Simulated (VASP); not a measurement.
# AlRu (P4/mmm) in VASP: further runs

Runs on AlRu. Level: PBEsol. Tasks: single point.

Program: VASP 6.6.1. These are calculated values, not measurements. Logs are shortened: lines on timing, memory, paths and dates and some standing lists are left out, and cuts for length are marked.

## (1) The cell of the first run

The structure is tetragonal, space group P4/mmm (No. 123). The conventional cell has a = 2.917 Å, b = 2.917 Å, c = 3.141 Å, α = 90.00°, β = 90.00°, γ = 90.00°. Within 3.4 Å of Al (site symmetry 4/mmm) lie 8 Ru at 2.59 Å and 6 Al at 2.92 to 3.14 Å. Within 3.4 Å of Ru (site symmetry 4/mmm) lie 8 Al at 2.59 Å and 6 Ru at 2.92 to 3.14 Å.

## (2) Single point, PBEsol (strain -0.025 along x and y, +0.050 along z)

The input, INCAR:

```
PREC = Accurate
ENCUT = 520
EDIFF = 1E-6
ISMEAR = 0
SIGMA = 0.15
LREAL = False
LASPH = True
NELM = 100
ALGO = Fast
ISIF = 2
LWAVE = False
LCHARG = False
GGA = PS
NBANDS = 16
```

The input, KPOINTS:

```
Automatic mesh
0
Gamma
  16 16 16
```

The input, POSCAR:

```
AlRu
1.0
    2.9168100000      0.0000000000      0.0000000000
    0.0000000000      2.9168100000      0.0000000000
    0.0000000000      0.0000000000      3.1411800000
Al Ru
1 1
Direct
    0.0000000000      0.0000000000      0.0000000000
    0.5000000000      0.5000000000      0.5000000000
```

Potentials or basis: VASP PAW PBE potentials, release 64 (Al, Ru_pv).

Command:

```bash
> cat potpaw_PBE.64/Al/POTCAR potpaw_PBE.64/Ru_pv/POTCAR > POTCAR
> mpirun -np 1 vasp_std > vasp.out
```

OUTCAR:

```text
PREC = Accurate
   ENCUT = 520
   EDIFF = 1E-6
   ISMEAR = 0
   LREAL = False
   LASPH = True
   NELM = 100
   ISIF = 2
   GGA = PS

 ion  position               nearest neighbor table
   1  0.000  0.000  0.000-   2 2.59   2 2.59   2 2.59   2 2.59   2 2.59   2 2.59   2 2.59   2 2.59

   2  0.500  0.500  0.500-   1 2.59   1 2.59   1 2.59   1 2.59   1 2.59   1 2.59   1 2.59   1 2.59

  LATTYP: Found a simple tetragonal cell.
 ALAT       =     2.9168100000
 C/A-ratio  =     1.0769230769

  Lattice vectors:

 A1 = (   2.9168100000,   0.0000000000,   0.0000000000)
 A2 = (   0.0000000000,   2.9168100000,   0.0000000000)
 A3 = (   0.0000000000,   0.0000000000,   3.1411800000)

Analysis of symmetry for initial positions (statically):
=====================================================================
 Subroutine PRICEL returns:
 Original cell was already a primitive cell.

 Routine SETGRP: Setting up the symmetry group for a
 simple tetragonal supercell.

 Subroutine GETGRP returns: Found 16 space group operations
 (whereof 16 operations were pure point group operations)
 out of a pool of 16 trial point group operations.

The static configuration has the point symmetry D_4h.

Analysis of symmetry for dynamics (positions and initial velocities):
=====================================================================
 Subroutine PRICEL returns:
 Original cell was already a primitive cell.

 Routine SETGRP: Setting up the symmetry group for a
 simple tetragonal supercell.

 Subroutine GETGRP returns: Found 16 space group operations
 (whereof 16 operations were pure point group operations)
 out of a pool of 16 trial point group operations.

The dynamic configuration has the point symmetry D_4h.

 Subroutine INISYM returns: Found 16 space group operations
 (whereof 16 operations are pure point group operations),
 and found     1 'primitive' translations

----------------------------------------------------------------------------------------

                                     Primitive cell

  volume of cell :      26.7245

  direct lattice vectors                    reciprocal lattice vectors
     2.916810000  0.000000000  0.000000000     0.342840295  0.000000000  0.000000000
     0.000000000  2.916810000  0.000000000     0.000000000  0.342840295  0.000000000
     0.000000000  0.000000000  3.141180000     0.000000000  0.000000000  0.318351702

  length of vectors
     2.916810000  2.916810000  3.141180000     0.342840295  0.342840295  0.318351702

[... 70 lines left out ...]
 SYSTEM =  unknown system
   PREC   = accura    normal or accurate (medium, high low for compatibility)
   ISTART =      0    job   : 0-new  1-cont  2-samecut
   ICHARG =      2    charge: 1-file 2-atom 10-const
   ISPIN  =      1    spin polarized calculation?
   LNONCOLLINEAR =      F non collinear calculations
   LSORBIT =      F    spin-orbit coupling
   LASPH  =      T    aspherical Exc in radial PAW
   ENCUT  =  520.0 eV  38.22 Ry    6.18 a.u.   5.42  5.42  5.84*2*pi/ulx,y,z
   NELM   =    100;   NELMIN=  2; NELMDL= -5     # of ELM steps
   EDIFF  = 0.1E-05   stopping-criterion for ELM
   LREAL  =      F    real-space projection
[... 7 lines left out ...]
   TEBEG  =    0.0;   TEEND  =   0.0 temperature during run
   PSTRESS=    0.0 pullay stress
   NELECT =      17.0000    total number of electrons
   NUPDOWN=      -1.0000    fix difference up-down
   EMIN   =  10.00;   EMAX   =-10.00  energy-range for DOS
   EFERMI =   0.00;   METHOD = LEGACY
   ISMEAR =     0;   SIGMA  =   0.15  broadening in eV -4-tet -1-fermi 0-gaus
   EFERMI_NEDOS =   21; number of points for ismear=-14 and -15
   IALGO  =     68    algorithm
   IMIX   =      4    mixing-type and parameters
     AMIX     =   0.40;   BMIX     =  1.00
     AMIX_MAG =   1.60;   BMIX_MAG =  1.00
  volume/ion in A,a.u.               =      13.36        90.17
  Fermi-wavevector in a.u.,A,eV,Ry     =   1.407953  2.660645 26.971253  1.982331
  Thomas-Fermi vector in A             =   2.530160
   LORBIT       =      0    0 simple, 1 ext, 2 COOP (PROOUT), +10 PAW based schemes
   GGA     = PS    functional components
   LHFCALC =     F    Hartree Fock is set to
   AEXX    =    0.0000 exact exchange contribution
   IVDW    =     0    specifies the selected vdW correction
   LEPSILON=     F    determine dielectric tensor
   LRPA    =     F    only Hartree local field effects (RPA)
 non-spin polarized calculation
 RMM-DIIS sequential band-by-band and
 Gauss-broadening in eV      SIGMA  =   0.15
  energy-cutoff  :      520.00
  volume of cell :       26.72
 maximum number of plane-waves:       736
 NGX is ok and might be reduce to    24

 number of electron      16.9999997 magnetization

 Free energy of the ion-electron system (eV)
  ---------------------------------------------------
  ext. energy  EPLUGINS =         0.00000000
  ---------------------------------------------------
  free energy    TOTEN  =       -15.47453527 eV

  energy without entropy =      -15.45638365  energy(sigma->0) =      -15.46545946

 E-fermi :  10.6701     XC(G=0): -12.6957

 val. band max:       10.6700691310   @ k =   0.5000   0.3125   0.3750
 cond. band min:      10.6709855978   @ k =   0.4375   0.1250   0.3750
 fundamental gap:      0.0009164667
 Fermi energy:        10.6701244649

 k-point     1 :       0.0000    0.0000    0.0000
  band No.  band energies     occupation
      1     -31.1322      2.00000
      2     -31.0468      2.00000
      3     -31.0468      2.00000
      4       0.9219      2.00000
      5       6.9826      2.00000
      6       7.0356      2.00000
[... 433 lines left out ...]
      3     -31.0619      2.00000
      4       5.1442      2.00000
      5       5.3459      2.00000
      6       8.1136      2.00000
[... 8 lines left out ...]
     15      22.3544      0.00000
     16      22.6339      0.00000

 [... further k-points ...]
[... 5 lines left out ...]
  --------------------------------------------------------------------------------------
  -------------------------------------------------------------------------------------
  Total        0.2910726      0.2910726     -1.6756473      0.0000000      0.0000000      0.0000000
  in kB       17.4502951     17.4502951   -100.4578988      0.0000000      0.0000000      0.0000000
  external PRESSURE =     -21.8524362 kB  Pullay stress =       0.0000000 kB

 VOLUME and BASIS-vectors are now :
 -----------------------------------------------------------------------------
  energy-cutoff  :      520.00
  volume of cell :       26.72
      direct lattice vectors                 reciprocal lattice vectors
     2.916810000  0.000000000  0.000000000     0.342840295  0.000000000  0.000000000
     0.000000000  2.916810000  0.000000000     0.000000000  0.342840295  0.000000000
     0.000000000  0.000000000  3.141180000     0.000000000  0.000000000  0.318351702

 POSITION                                       TOTAL-FORCE (eV/Angst)
 -----------------------------------------------------------------------------------
      0.00000      0.00000      0.00000         0.000000      0.000000      0.000000
      1.45840      1.45840      1.57059         0.000000      0.000000      0.000000
 -----------------------------------------------------------------------------------
    total drift:                                0.000000     -0.000000     -0.000000

  FREE ENERGIE OF THE ION-ELECTRON SYSTEM (eV)
  ---------------------------------------------------
  free  energy   TOTEN  =       -15.4745352676 eV

  energy  without entropy=      -15.4563836526  energy(sigma->0) =      -15.46545946
```

OSZICAR:

```text
N       E                     dE             d eps       ncg     rms          rms(c)
DAV:   1     0.115213717660E+03    0.11521E+03   -0.91342E+03 13248   0.988E+02
DAV:   2    -0.143512789310E+02   -0.12956E+03   -0.12338E+03 15192   0.293E+02
DAV:   3    -0.162505353060E+02   -0.18993E+01   -0.18929E+01 16736   0.370E+01
DAV:   4    -0.162640488278E+02   -0.13514E-01   -0.13497E-01 16112   0.329E+00
DAV:   5    -0.162642393163E+02   -0.19049E-03   -0.19024E-03 16024   0.377E-01    0.133E+01
RMM:   6    -0.155775845769E+02    0.68665E+00   -0.23233E+00 13324   0.118E+01    0.241E+00
RMM:   7    -0.154932115425E+02    0.84373E-01   -0.14649E-01 13695   0.311E+00    0.204E+00
RMM:   8    -0.154748862302E+02    0.18325E-01   -0.18223E-02 14240   0.955E-01    0.210E-01
RMM:   9    -0.154745451055E+02    0.34112E-03   -0.13925E-03 14802   0.304E-01    0.129E-01
RMM:  10    -0.154745338428E+02    0.11263E-04   -0.19262E-04 15605   0.126E-01    0.413E-02
RMM:  11    -0.154745362140E+02   -0.23712E-05   -0.48547E-05 15409   0.572E-02    0.198E-02
RMM:  12    -0.154745345699E+02    0.16441E-05   -0.13687E-05 15681   0.302E-02    0.176E-02
RMM:  13    -0.154745352676E+02   -0.69770E-06   -0.25302E-06 12332   0.132E-02
   1 F= -.15474535E+02 E0= -.15465459E+02  d E =-.181516E-01
```

Run time: 97 s. Hardware: 1 thread of Intel Xeon 6975P-C (Granite Rapids), shared host; peak memory 0.27 GiB.

What came out:

```
Free energy            : -15.4745 eV
Pressure               : -2.2 GPa
Band gap on the k mesh : zero (an odd number of electrons rules out a gap without spin polarisation)
```

Stress tensor (GPa, compression positive):
```
  1.75   0.00   0.00
  0.00   1.75   0.00
  0.00   0.00 -10.05
```

Caveat: the cell differs from its parent crystal (strain -0.025 along x and y, +0.050 along z); the stress differs along the axes, from -10 to 2 GPa; the PAW data sets were made with another functional, which shifts forces and pressure a little.

## (3) Single point, PBEsol (strain +0.025 along x and y, -0.050 along z)

The input, INCAR:

```
SYSTEM = AlRu
ALGO = Fast
EDIFF = 1E-7
ENCUT = 520
GGA = PS
ISIF = 2
ISMEAR = 0
LASPH = .TRUE.
LCHARG = .FALSE.
LREAL = .FALSE.
LWAVE = .FALSE.
NBANDS = 16
NELM = 80
PREC = Accurate
SIGMA = 0.15
```

The input, KPOINTS:

```
k-points
0
G
  16 16 16
  0 0 0
```

The input, POSCAR:

```
AlRu
1.0
    3.0663900000      0.0000000000      0.0000000000
    0.0000000000      3.0663900000      0.0000000000
    0.0000000000      0.0000000000      2.8420200000
Al Ru
1 1
Direct
    0.0000000000      0.0000000000      0.0000000000
    0.5000000000      0.5000000000      0.5000000000
```

Potentials or basis: VASP PAW PBE potentials, release 64 (Al, Ru_pv).

Command:

```bash
> cat potpaw_PBE.64/Al/POTCAR potpaw_PBE.64/Ru_pv/POTCAR > POTCAR
> mpirun -np 1 vasp_std > vasp.out
```

OUTCAR:

```text
SYSTEM = AlRu
   EDIFF = 1E-7
   ENCUT = 520
   GGA = PS
   ISIF = 2
   ISMEAR = 0
   LASPH = .TRUE.
   LREAL = .FALSE.
   NELM = 80
   PREC = Accurate

 ion  position               nearest neighbor table
   1  0.000  0.000  0.000-   2 2.59   2 2.59   2 2.59   2 2.59   2 2.59   2 2.59   2 2.59   2 2.59

   2  0.500  0.500  0.500-   1 2.59   1 2.59   1 2.59   1 2.59   1 2.59   1 2.59   1 2.59   1 2.59

  LATTYP: Found a simple tetragonal cell.
 ALAT       =     3.0663900000
 C/A-ratio  =     0.9268292683

  Lattice vectors:

 A1 = (   3.0663900000,   0.0000000000,   0.0000000000)
 A2 = (   0.0000000000,   3.0663900000,   0.0000000000)
 A3 = (   0.0000000000,   0.0000000000,   2.8420200000)

Analysis of symmetry for initial positions (statically):
=====================================================================
 Subroutine PRICEL returns:
 Original cell was already a primitive cell.

 Routine SETGRP: Setting up the symmetry group for a
 simple tetragonal supercell.

 Subroutine GETGRP returns: Found 16 space group operations
 (whereof 16 operations were pure point group operations)
 out of a pool of 16 trial point group operations.

The static configuration has the point symmetry D_4h.

Analysis of symmetry for dynamics (positions and initial velocities):
=====================================================================
 Subroutine PRICEL returns:
 Original cell was already a primitive cell.

 Routine SETGRP: Setting up the symmetry group for a
 simple tetragonal supercell.

 Subroutine GETGRP returns: Found 16 space group operations
 (whereof 16 operations were pure point group operations)
 out of a pool of 16 trial point group operations.

The dynamic configuration has the point symmetry D_4h.

 Subroutine INISYM returns: Found 16 space group operations
 (whereof 16 operations are pure point group operations),
 and found     1 'primitive' translations

----------------------------------------------------------------------------------------

                                     Primitive cell

[... 107 lines left out ...]
   IALGO  =     68    algorithm
   IMIX   =      4    mixing-type and parameters
     AMIX     =   0.40;   BMIX     =  1.00
     AMIX_MAG =   1.60;   BMIX_MAG =  1.00
  volume/ion in A,a.u.               =      13.36        90.17
  Fermi-wavevector in a.u.,A,eV,Ry     =   1.407982  2.660701 26.972379  1.982414
  Thomas-Fermi vector in A             =   2.530186
   LORBIT       =      0    0 simple, 1 ext, 2 COOP (PROOUT), +10 PAW based schemes
   GGA     = PS    functional components
   LHFCALC =     F    Hartree Fock is set to
   AEXX    =    0.0000 exact exchange contribution
   IVDW    =     0    specifies the selected vdW correction
   LEPSILON=     F    determine dielectric tensor
   LRPA    =     F    only Hartree local field effects (RPA)
 non-spin polarized calculation
 RMM-DIIS sequential band-by-band and
 Gauss-broadening in eV      SIGMA  =   0.15
  energy-cutoff  :      520.00
  volume of cell :       26.72
 maximum number of plane-waves:       736
 NGX is ok and might be reduce to    24

 number of electron      17.0000005 magnetization

 Free energy of the ion-electron system (eV)
  ---------------------------------------------------
  ext. energy  EPLUGINS =         0.00000000
  ---------------------------------------------------
  free energy    TOTEN  =       -15.46620259 eV

  energy without entropy =      -15.44833743  energy(sigma->0) =      -15.45727001

 E-fermi :  10.6840     XC(G=0): -12.6958

 val. band max:       10.6825729402   @ k =   0.0625   0.0000   0.3125
 cond. band min:      10.6852168808   @ k =   0.0000   0.0000   0.2500
 fundamental gap:      0.0026439406
 Fermi energy:        10.6840249284

 k-point     1 :       0.0000    0.0000    0.0000
  band No.  band energies     occupation
      1     -31.1102      2.00000
      2     -31.1102      2.00000
      3     -31.0080      2.00000
      4       0.9228      2.00000
      5       7.0038      2.00000
      6       7.0063      2.00000
[... 433 lines left out ...]
      3     -30.9935      2.00000
      4       4.8003      2.00000
      5       5.0094      2.00000
      6       7.8140      2.00000
[... 8 lines left out ...]
     15      23.9985      0.00000
     16      25.1288      0.00000

 [... further k-points ...]
[... 5 lines left out ...]
  --------------------------------------------------------------------------------------
  -------------------------------------------------------------------------------------
  Total       -1.1445919     -1.1445919      1.2361210      0.0000000     -0.0000000      0.0000000
  in kB      -68.6245260    -68.6245260     74.1121896      0.0000000     -0.0000000      0.0000000
  external PRESSURE =     -21.0456208 kB  Pullay stress =       0.0000000 kB

 VOLUME and BASIS-vectors are now :
 -----------------------------------------------------------------------------
  energy-cutoff  :      520.00
  volume of cell :       26.72
      direct lattice vectors                 reciprocal lattice vectors
     3.066390000  0.000000000  0.000000000     0.326116378  0.000000000  0.000000000
     0.000000000  3.066390000  0.000000000     0.000000000  0.326116378  0.000000000
     0.000000000  0.000000000  2.842020000     0.000000000  0.000000000  0.351862408

 POSITION                                       TOTAL-FORCE (eV/Angst)
 -----------------------------------------------------------------------------------
      0.00000      0.00000      0.00000         0.000000      0.000000      0.000000
      1.53320      1.53320      1.42101         0.000000      0.000000      0.000000
 -----------------------------------------------------------------------------------
    total drift:                                0.000000     -0.000000     -0.000000

  FREE ENERGIE OF THE ION-ELECTRON SYSTEM (eV)
  ---------------------------------------------------
  free  energy   TOTEN  =       -15.4662025944 eV

  energy  without entropy=      -15.4483374336  energy(sigma->0) =      -15.45727001
```

OSZICAR:

```text
N       E                     dE             d eps       ncg     rms          rms(c)
DAV:   1     0.115122889628E+03    0.11512E+03   -0.91730E+03 13232   0.989E+02
DAV:   2    -0.143462768414E+02   -0.12947E+03   -0.12322E+03 15232   0.292E+02
DAV:   3    -0.162421439219E+02   -0.18959E+01   -0.18901E+01 16320   0.369E+01
DAV:   4    -0.162561971419E+02   -0.14053E-01   -0.14032E-01 16512   0.333E+00
DAV:   5    -0.162563988681E+02   -0.20173E-03   -0.20131E-03 15728   0.382E-01    0.133E+01
RMM:   6    -0.155686215026E+02    0.68778E+00   -0.23253E+00 13310   0.118E+01    0.240E+00
RMM:   7    -0.154848587536E+02    0.83763E-01   -0.14512E-01 13744   0.309E+00    0.204E+00
RMM:   8    -0.154665401328E+02    0.18319E-01   -0.18159E-02 14263   0.949E-01    0.207E-01
RMM:   9    -0.154662155595E+02    0.32457E-03   -0.13435E-03 14771   0.302E-01    0.130E-01
RMM:  10    -0.154662025799E+02    0.12980E-04   -0.18225E-04 15584   0.124E-01    0.394E-02
RMM:  11    -0.154662043818E+02   -0.18019E-05   -0.46032E-05 15407   0.561E-02    0.207E-02
RMM:  12    -0.154662028814E+02    0.15004E-05   -0.12840E-05 15967   0.297E-02    0.162E-02
RMM:  13    -0.154662035039E+02   -0.62247E-06   -0.25484E-06 15632   0.132E-02    0.508E-02
RMM:  14    -0.154662027527E+02    0.75118E-06   -0.30986E-07 13347   0.486E-03    0.174E-02
RMM:  15    -0.154662026171E+02    0.13562E-06   -0.49611E-08  9935   0.201E-03    0.885E-03
RMM:  16    -0.154662025944E+02    0.22680E-07   -0.12994E-08  8702   0.105E-03
   1 F= -.15466203E+02 E0= -.15457270E+02  d E =-.178652E-01
```

Run time: 94 s. Hardware: 1 thread of Intel Xeon 6975P-C (Granite Rapids), shared host; peak memory 0.27 GiB.

Results:

```yaml
Free_energy: -15.4662 eV
Pressure: -2.1 GPa
Band_gap_on_the_k_mesh: zero (an odd number of electrons rules out a gap without spin polarisation)
```

Stress tensor (GPa, compression positive):
```
-6.86  0.00  0.00
 0.00 -6.86  0.00
 0.00  0.00  7.41
```

Levels at points of the mesh, in eV from the Fermi level:
```tsv
k point	band 7	band 8	band 9	band 10	band 11	band 12
(0.00, 0.00, 0.00)	-0.18	0.34	0.34	5.25	5.25	7.66
(0.50, 0.00, 0.00)	-1.94	-1.03	0.54	1.80	7.33	10.28
(0.50, 0.50, 0.00)	-1.71	-0.72	-0.72	1.16	4.51	5.86
(0.00, 0.00, 0.50)	-1.99	-1.99	0.20	3.10	7.37	10.33
(0.50, 0.00, 0.50)	-1.54	-1.31	-0.99	1.56	5.73	6.35
(0.50, 0.50, 0.50)	1.32	1.84	2.58	3.91	3.91	4.39
```

Caveat: the cell differs from its parent crystal (strain +0.025 along x and y, -0.050 along z); the stress differs along the axes, from -7 to 7 GPa; the PAW data sets were made with another functional, which shifts forces and pressure a little.
